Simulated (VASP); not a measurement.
Input of a VASP 6.6.1 run:

The input INCAR:

```
SYSTEM = SiO2
  PREC = Accurate
  ENCUT = 520
  EDIFF = 1E-8
  ISMEAR = -1
  SIGMA = 0.02
  LREAL = .False.
  LASPH = .True.
  NELM = 120
  ALGO = Normal
  ISIF = 2
  LWAVE = .False.
  LCHARG = .False.
  GGA = PE
  LEFG = .True.
  NBANDS = 44
  GGA_COMPAT = .False.
```

Contents of KPOINTS:

```
Automatic mesh
0
Gamma
  5 5 5
  0 0 0
```

The input POSCAR:

```
SiO2
1.0
   -4.9393256506      4.2581887039      2.5507244675
    4.9393256506     -4.2581887039      2.5507244675
    4.9393256506      4.2581887039     -2.5507244675
Si O
4 8
Direct
    0.1490660100      0.5926636400      0.7424208600
    0.8502427800      0.4066451500      0.2575791400
    0.1490660100      0.9066451500      0.0564023700
    0.8502427800      0.0926636400      0.9435976300
    0.0782351000      0.3520335300      0.8482387600
    0.9376874200      0.9376874200      0.0000000000
    0.5037947700      0.8520335300      0.7737984300
    0.5037947700      0.2299963400      0.1517612400
    0.8775153700      0.2255549400      0.1519604300
    0.0735945100      0.7255549400      0.8480395700
    0.9376874200      0.4376874200      0.5000000000
    0.0782351000      0.7299963400      0.2262015700
```

Potentials or basis: VASP PAW PBE potentials, release 64 (Si, O).

Run with:

```bash
$ cat potpaw_PBE.64/Si/POTCAR potpaw_PBE.64/O/POTCAR > POTCAR
$ mpirun -np 1 vasp_std > vasp.out
```

**Question.** What does it give for the pressure?

**Answer.** 3.6 GPa.

**Question.** What does it give for the largest force?

**Answer.** 0.315 eV/Å.

**Question.** What does it give for the band gap on the k mesh?

**Answer.** 5.73 eV (least direct gap 5.97 eV).

Electric field gradients, principal values (V/Å²):
```tsv
atom	least	middle	greatest (by size)
1 Si	-1.139	-5.713	6.852
2 Si	-1.139	-5.713	6.852
3 Si	-1.140	-5.713	6.852
4 Si	-1.139	-5.713	6.852
5 O	-35.091	-52.902	87.993
6 O	-43.236	-51.154	94.390
7 O	-35.092	-52.899	87.991
8 O	-35.090	-52.900	87.990
9 O	-36.937	-51.634	88.571
10 O	-36.938	-51.631	88.569
11 O	-43.236	-51.155	94.391
12 O	-35.093	-52.899	87.992
```

Caveat: the cell stands under pressure; without QUAD_EFG the Cq values of the log hold for a quadrupole moment of 1 mb, not for the nuclei. A k mesh can miss the band edges.

The VASP run behind this (12 atoms in its input) took 13 min on one MPI rank of virtual AMD Turin. The host was shared with other jobs.
